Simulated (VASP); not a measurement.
**Te2Mo: single point with PBE**

The system is Te2Mo, a slab with vacuum.

```
CELL_PARAMETERS angstrom
3.51820 0.00000 0.00000
-1.75910 3.04685 0.00000
0.00000 0.00000 18.60519
ATOMIC_POSITIONS crystal
Te 0.33333 0.66667 0.59689
Te 0.33333 0.66667 0.40311
Mo 0.66667 0.33333 0.50000
```

```yaml
Program: VASP 6.6.1
Task: single point
Functional: PBE
Potentials_or_basis: VASP PAW PBE potentials, release 64 (Te, Mo_sv)
Cutoff: 400 eV
k_mesh: 11 × 11 × 1
Occupations: fermi-dirac, width 0.05 eV
Spin: no spin polarisation
```

```
Largest force          : 0.277 eV/Å
Band gap on the k mesh : 1.26 eV
```

Forces in eV/Å, atoms in the order of the input:
```
Te   0.000  0.000  0.277
Te   0.000  0.000 -0.277
Mo   0.000  0.000  0.000
```

Levels at points of the mesh, in eV from the valence-band top:
| k point | band 9 | band 10 | band 11 | band 12 | band 13 | band 14 | band 15 | band 16 | band 17 | band 18 |
| --- | --- | --- | --- | --- | --- | --- | --- | --- | --- | --- |
| (0.00, 0.00, 0.00) | -1.60 | -1.60 | -0.81 | -0.81 | -0.46 | 3.23 | 3.23 | 3.52 | 3.52 | 4.21 |

Wall time 75 s on 1 thread of Intel(R) Xeon(R) Processor (Emerald Rapids), with other jobs on the host, peak memory 0.26 GiB.

Caveat: there is no dipole correction, which matters where the two faces differ; spin-orbit coupling is left out, which moves the levels of the heavy elements.
